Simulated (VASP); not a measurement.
A run of VASP 6.6.1 is set up as follows.

The input INCAR:

```
  PREC = Accurate
  ENCUT = 600
  EDIFF = 1E-6
  ISMEAR = 0
  SIGMA = 0.01
  LREAL = F
  LASPH = T
  NELM = 120
  ALGO = Normal
  ISIF = 2
  LWAVE = F
  LCHARG = F
  GGA = PE
  NBANDS = 15
  GGA_COMPAT = F
```

File KPOINTS:

```
Automatic mesh
0
Gamma
  3 3 3
```

The input POSCAR:

```
CaO
1.0
    0.0000000000      2.3208250000      2.3208250000
    2.3208250000      0.0000000000      2.3208250000
    2.3208250000      2.3208250000      0.0000000000
Ca O
1 1
Direct
    0.0000000000      0.0000000000      0.0000000000
    0.5250000000      0.5000000000      0.4850000000
```

Potentials or basis: VASP PAW PBE potentials, release 64 (Ca_sv, O).

Launch:

```console
$ cat potpaw_PBE.64/Ca_sv/POTCAR potpaw_PBE.64/O/POTCAR > POTCAR
$ mpirun -np 1 vasp_std > vasp.out
```

Task: Estimate the pressure.

Result: 17.8 GPa.

Task: What does it give for the band gap on the k mesh?

Result: 4.12 eV (least direct gap 4.46 eV).

Forces in eV/Å, atoms in the order of the input:
```
Ca  -0.151  0.100  0.257
O    0.151 -0.100 -0.257
```

Caveat: the k points lie up to 0.78 Å⁻¹ apart. A k mesh can miss the band edges.

Cost: the PBE single point behind this (2 atoms in its input) took 9.5 s (wall time) on one MPI rank of Intel Xeon Platinum 8559C (Emerald Rapids). The host was shared with other jobs.
